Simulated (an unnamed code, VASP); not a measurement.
**Sc2Al: VASP beside the unnamed code**

Contents of POSCAR:

```
Sc2Al
1.0
    4.8975982271     -0.0366055545     -0.0507007564
   -2.4805004536      4.2613745402      0.0154381728
   -0.0638490692     -0.0144138432      6.1747536439
Sc Al
4 2
Direct
    0.0011442837     -0.0220988435     -0.0005929822
    0.0200119774      0.0055233594      0.4920684052
    0.3284685611      0.6788900254      0.7567703594
    0.6601932642      0.3298386481      0.2615353841
    0.3262094397      0.6574383080      0.2443870971
    0.6627271114      0.3065041705      0.7347099420
```

File INCAR.step1:

```
ALGO = Normal ; EDIFF = 1E-5
ENCUT = 550 ; GGA = PE
GGA_COMPAT = False ; ISMEAR = 0
LASPH = True ; LCHARG = False
LREAL = False ; LWAVE = True
NBANDS = 34 ; NELM = 120
PREC = Accurate ; SIGMA = 0.1
```

Contents of INCAR.step2:

```
ALGO = Normal ; EDIFF = 1E-6
ENCUT = 550 ; GGA_COMPAT = False
ISIF = 2 ; ISMEAR = 0
ISTART = 1 ; LASPH = True
LCHARG = False ; LMIXTAU = True
LREAL = False ; LWAVE = False
METAGGA = R2SCAN ; NBANDS = 34
NELM = 120 ; PREC = Accurate
SIGMA = 0.1
```

KPOINTS

```
k-points
0
Gamma
  1 1 1
```

Input for the unnamed code:

```yaml
crystal:
  lattice:
    - [4.8975982271, -0.0366055545, -0.0507007564]
    - [-2.4805004536, 4.2613745402, 0.0154381728]
    - [-0.0638490692, -0.0144138432, 6.1747536439]
  atoms:
    - { symbol: Sc, position: [0.0011442837, -0.0220988435, -0.0005929822] }
    - { symbol: Sc, position: [0.0200119774, 0.0055233594, 0.4920684052] }
    - { symbol: Sc, position: [0.3284685611, 0.6788900254, 0.7567703594] }
    - { symbol: Sc, position: [0.6601932642, 0.3298386481, 0.2615353841] }
    - { symbol: Al, position: [0.3262094397, 0.657438308, 0.2443870971] }
    - { symbol: Al, position: [0.6627271114, 0.3065041705, 0.734709942] }
basis:
  ecutwfc: 500
kpoints:
  mp_grid: { grid: [1, 1, 1] }
hamiltonian:
  xc: r2scan
scf:
  occupations: { method: gaussian, width: 0.1 }
output:
  forces: true
  stress: true
  eigenvalues: true
```

Change from the starting cell: kmesh displaced: [1, 1, 1] Gamma-centred.

Alike in both runs: task single point; functional r2SCAN; k mesh 1 × 1 × 1; occupations gaussian, width 0.1 eV; no spin polarisation.

|  | VASP | unnamed code |
| --- | --- | --- |
| version | VASP 6.6.1 | unnamed code |
| potentials or method | VASP PAW PBE potentials, release 64 (Sc_sv, Al), cutoff 550 eV | scalar-relativistic, plane waves, PAW |
| valence electrons in the cell | 50 | 50 |

```csv
,VASP,unnamed code,unnamed code less VASP
gap on the k mesh at the Fermi level (eV),0.17,0.17,-0.001
least direct gap on the mesh (eV),0.17,0.17,-0.001
pressure (GPa),-9.2,-9.2,-0.07
"traceless stress, the component that is largest in VASP (GPa)",6.53,6.49,-0.038
rms of the force components (eV/Å),0.480,0.478,-0.0018
```

VASP's potentials were made for PBE, not for r2SCAN. Atom by atom the forces differ by 0.003 eV/Å (rms over components). The functional is the same, so the differences come from potentials, cutoffs and numerics.

The k mesh is coarse, so the values compare programs but aren't converged.

How long it took:

- unnamed code: 15 s of wall time on 1 thread of an Intel Xeon at 2.5 GHz (Skylake/Cascade Lake), started by `dft run input.yaml --threads 1 --pin off --max-ram 2560MiB --backend cpu --events-out ev --progress --plain --runs-dir out`.

Each run was timed once on a host shared with other jobs, which can slow it. A run may also have computed things that aren't shown. The unnamed code was a development build. These times show the scale of the cost.
